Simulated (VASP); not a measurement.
Input of a VASP 6.6.1 run:

The input INCAR:

```
SYSTEM = SnO2
PREC     = Accurate       ! precision mode
ENCUT    = 520            ! plane-wave cutoff, eV
EDIFF    = 1E-7           ! SCF threshold, eV
ISMEAR   = 0              ! smearing method
SIGMA    = 0.05           ! smearing width, eV
LREAL    = Auto         
LASPH    = .TRUE.         ! aspherical terms in the spheres
NELM     = 60             ! most SCF steps
ALGO     = Normal         ! electronic algorithm
ISIF     = 2              ! what is computed and relaxed
LWAVE    = .FALSE.        ! write WAVECAR
LCHARG   = .FALSE.        ! write CHGCAR
GGA      = PE             ! functional
NBANDS   = 122            ! bands
```

Contents of KPOINTS:

```
regular mesh
0
G
  2 3 2
  0 0 0
```

File POSCAR:

```
SnO2
1.0
    9.6554546461      0.0000000000      0.0000000000
    0.0000000000      4.8277273231      0.0000000000
    0.0000000000      0.0000000000      6.4754890203
Sn O
8 16
Direct
   -0.0061377742      1.0020004603      0.0005713854
    0.2546657915      0.4962892143      0.2543780083
    0.0037336409      0.9979979559      0.5069808612
    0.2453439104      0.4985629550      0.7501594065
    0.5002508092      1.0074208162      0.0016548557
    0.7500001052      0.5036752984      0.2511061319
    0.4984706755      0.9911779767      0.4956709817
    0.7496184556      0.4974765224      0.7482074303
    0.1564761117      0.3092332893     -0.0157757970
    0.4057822385      0.1810843781      0.2621134859
    0.0852129734      0.8130365982      0.2417948660
    0.3397151269      0.7061761719     -0.0062775182
    0.1609986331      0.2938877664      0.5088696760
    0.4021453305      0.2141483830      0.7493372292
    0.1021256933      0.8221425392      0.7504909644
    0.3526211996      0.6920138145      0.4806979041
    0.6669732536      0.3140585411      0.0016542380
    0.9057794087      0.2145531284      0.2539051483
    0.5949031103      0.8115721410      0.2328810991
    0.8516745510      0.6948592527     -0.0042856995
    0.6574875273      0.3102998367      0.4914468992
    0.8897896904      0.1856679013      0.7529313979
    0.5952589713      0.8222939562      0.7467612075
    0.8532456836      0.6869151421      0.5068761587
```

Potentials or basis: VASP PAW PBE potentials, release 64 (Sn_d, O).

Command:

```sh
$ cat potpaw_PBE.64/Sn_d/POTCAR potpaw_PBE.64/O/POTCAR > POTCAR
$ mpirun -np 1 vasp_std > vasp.out
```

Task: Predict the pressure.

Result: 2.5 GPa.

Task: Estimate the largest force.

Result: 2.356 eV/Å.

Task: Estimate the band gap on the k mesh.

Result: 0.66 eV.

Stress tensor (GPa, compression positive):
```
 1.88  0.20  0.90
 0.20  2.36 -0.93
 0.90 -0.93  3.28
```

Caveat: the k points lie up to 0.49 Å⁻¹ apart; the atoms stand as in a frame of molecular dynamics; semilocal functionals underestimate gaps, and a narrow one can read as zero; spin-orbit coupling is left out, which moves the levels of the heavy elements; forces of over 1 eV/Å act on the atoms, so gaps and moduli don't describe the material at rest.

The PBE single point behind this (24 atoms in its input) took 6.6 min of wall time on one MPI rank of AMD EPYC 9R45 (Zen 5). The host was shared with other jobs, which can slow a run.
